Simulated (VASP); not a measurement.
Wanted: the native input for a VASP 6.6.1 run.

| Item | Value |
| --- | --- |
| Task | relaxation of the atoms |
| Functional | PBE |
| Potentials or basis | VASP PAW PBE potentials, release 64 (O, H) |
| Cutoff | 520 eV |
| k mesh | 1 × 1 × 1 |
| Occupations | gaussian, width 0.005 eV |
| Spin | no spin polarisation |
| Dipole correction | no |
| Further INCAR settings | ALGO = Normal; EDIFF = 1e-06; ISYM = 0; IBRION = 2; EDIFFG = -0.01; NSW = 100 |

The structure of OH2 lies in POSCAR:

```
H2O
1.0
   15.0000000000      0.0000000000      0.0000000000
    0.0000000000     15.5000000000      0.0000000000
    0.0000000000      0.0000000000     16.0000000000
O H
1 2
Direct
    0.5011452656      0.4800741017      0.4845525650
    0.5482155136      0.5110123779      0.5060858564
    0.4506392208      0.5089135204      0.5093615786
```

These files were run (other wordings do the same):

INCAR

```
  ALGO = Normal
  EDIFF = 1E-6
  EDIFFG = -0.01
  ENCUT = 520
  GGA = PE
  IBRION = 2
  ISIF = 2
  ISMEAR = 0
  ISYM = 0
  LASPH = True
  LCHARG = False
  LREAL = False
  LWAVE = False
  NELM = 100
  NSW = 100
  PREC = Accurate
  SIGMA = 0.005
```

KPOINTS

```
k-points
0
Gamma
  1 1 1
```

Potentials or basis: VASP PAW PBE potentials, release 64 (O, H).

The run is started by

```sh
$ cat potpaw_PBE.64/O/POTCAR potpaw_PBE.64/H/POTCAR > POTCAR
$ mpirun -np 1 vasp_gam > vasp.out
```

Results of the run:

```json
{"Energy gained by relaxing": "28.1 meV/atom", "Ionic steps": "11", "Largest force after relaxing": "0.005 eV/Å", "Gap between the frontier levels": "6.22 eV"}
```

Wall time 26 min on 1 thread of Intel(R) Xeon(R) Platinum 8488C (Sapphire Rapids), on a shared host, peak memory 2.2 GiB.
